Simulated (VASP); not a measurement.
# Au (a cell with a defect) in VASP: single point with PBEsol

Aim: the single point of Au (a cell with a defect) with PBEsol.

Everything below comes from runs of VASP 6.6.1. Logs are shortened: lines on timing, memory, paths and dates and some standing lists are left out, and cuts for length are marked.

### 1 The cell of the first run

The cell holds a defect, 15 atoms: a = 7.203 Å, b = 7.203 Å, c = 7.203 Å, α = 109.47°, β = 109.47°, γ = 109.47°.

### 2 Single point, PBEsol

The input, INCAR:

```
ALGO = Normal
EDIFF = 1E-6
ENCUT = 400
GGA = PS
GGA_COMPAT = False
ISIF = 2
ISMEAR = 1
LASPH = True
LCHARG = True
LELF = True
LREAL = False
LVHAR = True
LWAVE = False
NBANDS = 96
NELM = 120
PREC = Accurate
SIGMA = 0.1
```

The input, KPOINTS:

```
k-points
0
Gamma
  3 3 3
```

The input, POSCAR:

```
Au
1.0
   -4.1583739400      4.1583739400      4.1583739400
    4.1583739400     -4.1583739400      4.1583739400
    4.1583739400      4.1583739400     -4.1583739400
Au
15
Direct
    0.1187128000      0.2467611200      0.1287326400
   -0.0192905600      0.2467617800      0.7263802400
    0.0162722900      0.4967378600      0.4810331300
    0.0018099300      0.7468340800      0.2455718100
    0.2298796000     -0.0082541200      0.7627210400
    0.2756659100      0.2467632900      0.5288072800
    0.2487576500      0.7467534000     -0.0013278000
    0.4869871200     -0.0327546100      0.4808158100
    0.5212672200      0.2467648800      0.2665998200
    0.4848998800      0.5017796500      0.0177310800
    0.5017384300      0.7466961400      0.7454975700
    0.7662818600     -0.0032225200      0.2310592000
    0.7190531600      0.2467646200     -0.0282968300
    0.7665086900      0.5262885600      0.7603387800
    0.7487632800      0.7467671600      0.4986766400
```

Potentials or basis: VASP PAW PBE potentials, release 64 (Au).

Launch:

```bash
$ cat potpaw_PBE.64/Au/POTCAR > POTCAR
$ mpirun -np 1 vasp_std > vasp.out
```

OUTCAR:

```text
EDIFF = 1E-6
   ENCUT = 400
   GGA = PS
   ISIF = 2
   ISMEAR = 1
   LASPH = True
   LREAL = False
   NELM = 120
   PREC = Accurate

 ion  position               nearest neighbor table
   1  0.119  0.247  0.129-  13 2.72   6 2.72   2 2.73   9 2.73   3 3.05  12 3.05   5 3.18  10 3.18

   2  0.981  0.247  0.726-   1 2.73   8 2.91  14 2.91  12 2.92   3 2.92   6 2.92   7 2.95  15 2.95
                             5 2.98  10 2.98  13 2.98
   3  0.016  0.497  0.481-  11 2.86   4 2.86   9 2.92   2 2.92   5 2.94  12 2.94  13 3.01   6 3.01
                            15 3.05   7 3.05   1 3.05  14 3.12
   4  0.002  0.747  0.246-   8 2.86  14 2.86  12 2.86   3 2.86   7 2.90   6 2.95  13 2.95  15 2.98
                            10 3.05   5 3.05
   5  0.230  0.992  0.763-   7 2.83  15 2.83   6 2.89  13 2.89   3 2.94   9 2.98   2 2.98  10 3.00
                            11 3.05   4 3.05   8 3.17   1 3.18
   6  0.276  0.247  0.529-   1 2.72  10 2.89   5 2.89   8 2.90  14 2.90   2 2.92   4 2.95  11 2.95
                             9 2.99   3 3.01  12 3.01
   7  0.249  0.747  0.999-   5 2.83  10 2.83   8 2.84  14 2.84   4 2.90   2 2.95   9 2.95  11 2.98
                            12 3.05   3 3.05
   8  0.487  0.967  0.481-   7 2.84  15 2.84   4 2.86  11 2.86   6 2.90  13 2.90   2 2.91   9 2.91
                            12 3.12   5 3.17  14 3.29
   9  0.521  0.247  0.267-   1 2.73   8 2.91  14 2.91  12 2.92   3 2.92  13 2.93  15 2.95   7 2.95
                             5 2.98  10 2.98   6 2.99
  10  0.485  0.502  0.018-  15 2.83   7 2.83   6 2.89  13 2.89  12 2.94   9 2.98   2 2.98   5 3.00
                             4 3.05  11 3.05  14 3.17   1 3.18
  11  0.502  0.747  0.745-  14 2.86   8 2.86   3 2.86  12 2.86  15 2.90   6 2.95  13 2.95   7 2.98
                             5 3.05  10 3.05
  12  0.766  0.997  0.231-   4 2.86  11 2.86   9 2.92   2 2.92  10 2.94   3 2.94  13 3.01   6 3.01
                             7 3.05  15 3.05   1 3.05   8 3.12
  13  0.719  0.247  0.972-   1 2.72  10 2.89   5 2.89   8 2.90  14 2.90   9 2.93  11 2.95   4 2.95
                             2 2.98   3 3.01  12 3.01
  14  0.767  0.526  0.760-  15 2.84   7 2.84  11 2.86   4 2.86   6 2.90  13 2.90   2 2.91   9 2.91
                             3 3.12  10 3.17   8 3.29
  15  0.749  0.747  0.499-  10 2.83   5 2.83  14 2.84   8 2.84  11 2.90   2 2.95   9 2.95   4 2.98
                             3 3.05  12 3.05

  LATTYP: Found a body centered cubic cell.
 ALAT       =     8.3167478800

  Lattice vectors:

 A1 = (  -4.1583739400,   4.1583739400,   4.1583739400)
 A2 = (   4.1583739400,  -4.1583739400,   4.1583739400)
 A3 = (   4.1583739400,   4.1583739400,  -4.1583739400)

Analysis of symmetry for initial positions (statically):
[... 160 lines left out ...]
     AMIX_MAG =   1.60;   BMIX_MAG =  1.00
  volume/ion in A,a.u.               =      19.18       129.40
  Fermi-wavevector in a.u.,A,eV,Ry     =   1.360273  2.570542 25.175424  1.850341
  Thomas-Fermi vector in A             =   2.486949
   LORBIT       =      0    0 simple, 1 ext, 2 COOP (PROOUT), +10 PAW based schemes
   GGA     = PS    functional components
   LHFCALC =     F    Hartree Fock is set to
   AEXX    =    0.0000 exact exchange contribution
   IVDW    =     0    specifies the selected vdW correction
   LEPSILON=     F    determine dielectric tensor
   LRPA    =     F    only Hartree local field effects (RPA)
 non-spin polarized calculation
 Methfessel and Paxton  Order N= 1 SIGMA  =   0.10
  energy-cutoff  :      400.00
  volume of cell :      287.63
 maximum number of plane-waves:      5242
   NGX = 23   NGY = 23   NGZ = 23

 number of electron     165.0000008 magnetization

 Free energy of the ion-electron system (eV)
  ---------------------------------------------------
  ext. energy  EPLUGINS =         0.00000000
  ---------------------------------------------------
  free energy    TOTEN  =       -56.80768933 eV

  energy without entropy =      -56.80886359  energy(sigma->0) =      -56.80808075

 E-fermi :   7.3013     XC(G=0): -12.1380

 val. band max:        7.2769777323   @ k =   0.0000   0.0000   0.0000
 cond. band min:       7.3466017170   @ k =   0.3333  -0.3333   0.3333
 fundamental gap:      0.0696239846
 Fermi energy:         7.3013279414

 k-point     1 :       0.0000    0.0000    0.0000
  band No.  band energies     occupation
      1      -1.4432      2.00000
      2       1.1200      2.00000
      3       1.1247      2.00000
      4       1.4020      2.00000
      5       1.4383      2.00000
      6       1.4925      2.00000
[... 1347 lines left out ...]
     93      11.5405      0.00000
     94      11.9196      0.00000
 [bands above 94 left out]

------------------------ aborting loop because EDIFF is reached ----------------------------------------

  FORCE on cell =-STRESS in cart. coord.  units (eV):
  Direction    XX          YY          ZZ          XY          YZ          ZX
  --------------------------------------------------------------------------------------
  -------------------------------------------------------------------------------------
  Total      -18.6673646    -15.0764381    -18.6673731     -0.0056374      0.0056453      0.2418165
  in kB     -103.9831525    -83.9805510   -103.9831995     -0.0314019      0.0314461      1.3469948
  external PRESSURE =     -97.3156343 kB  Pullay stress =       0.0000000 kB

 VOLUME and BASIS-vectors are now :
 -----------------------------------------------------------------------------
  energy-cutoff  :      400.00
  volume of cell :      287.63
      direct lattice vectors                 reciprocal lattice vectors
    -4.158373940  4.158373940  4.158373940     0.000000000  0.120239307  0.120239307
     4.158373940 -4.158373940  4.158373940     0.120239307  0.000000000  0.120239307
     4.158373940  4.158373940 -4.158373940     0.120239307  0.120239307  0.000000000

 POSITION                                       TOTAL-FORCE (eV/Angst)
 -----------------------------------------------------------------------------------
      1.06779      0.00285      0.98446         0.012363      0.014877     -0.012340
     -0.03147      6.07259      2.08372        -0.009615      0.004732      0.009624
      3.99827      0.00236      0.13297         0.007970      0.001766     -0.036088
      4.11927     -2.07691      2.09196         0.041251      0.000657     -0.041579
      6.33980      0.00355      1.90830        -0.012804     -0.001417      0.036719
      2.07879      2.31917     -0.02652         0.002786     -0.003725     -0.002834
      6.22371      2.08200     -0.01315        -0.043554      0.000173      0.041385
      3.99651      0.00232      4.04783         0.042888      0.000506      0.049081
     -0.03286      2.25011      2.08514        -0.002456     -0.010013      0.002424
      0.14392      0.00354      4.02925        -0.036684     -0.001427      0.012878
      4.11868      2.08143      2.09140         0.041614      0.000678     -0.041255
      1.91932      0.00234      6.37063         0.036074      0.001783     -0.007811
      2.07675      6.00466     -0.02447         0.010820     -0.009313     -0.010852
      2.16285      4.16070      2.21416        -0.049216      0.000494     -0.042849
      2.06538      2.08198      4.14529        -0.041436      0.000228      0.043496
 -----------------------------------------------------------------------------------
    total drift:                               -0.000146      0.000063     -0.000304

  FREE ENERGIE OF THE ION-ELECTRON SYSTEM (eV)
  ---------------------------------------------------
  free  energy   TOTEN  =       -56.8076893264 eV

  energy  without entropy=      -56.8088635898  energy(sigma->0) =      -56.80808075
```

Wall time 5.9 min (1 thread of Oxide Virtual Turin-like, shared host); peak memory 0.36 GiB.

What came out:

| Quantity | Value |
| --- | --- |
| Free energy | -56.8077 eV |
| Pressure | -9.7 GPa |
| Largest force | 0.065 eV/Å |
| Band gap on the k mesh | zero (an odd number of electrons rules out a gap without spin polarisation) |

Forces on the atoms (eV/Å):
```
Au   0.012  0.015 -0.012
Au  -0.010  0.005  0.010
Au   0.008  0.002 -0.036
Au   0.041  0.001 -0.042
Au  -0.013 -0.001  0.037
Au   0.003 -0.004 -0.003
Au  -0.044  0.000  0.041
Au   0.043  0.001  0.049
Au  -0.002 -0.010  0.002
Au  -0.037 -0.001  0.013
Au   0.042  0.001 -0.041
Au   0.036  0.002 -0.008
Au   0.011 -0.009 -0.011
Au  -0.049  0.000 -0.043
Au  -0.041  0.000  0.043
```

Stress tensor (GPa, compression positive):
```
-10.40   0.00   0.13
  0.00  -8.40   0.00
  0.13   0.00 -10.40
```

Caveat: the PAW data sets were made with another functional, which shifts forces and pressure a little; spin-orbit coupling is left out, which moves the levels of the heavy elements.

The gap in the log of VASP goes by the Fermi energy; the results here count the filled bands.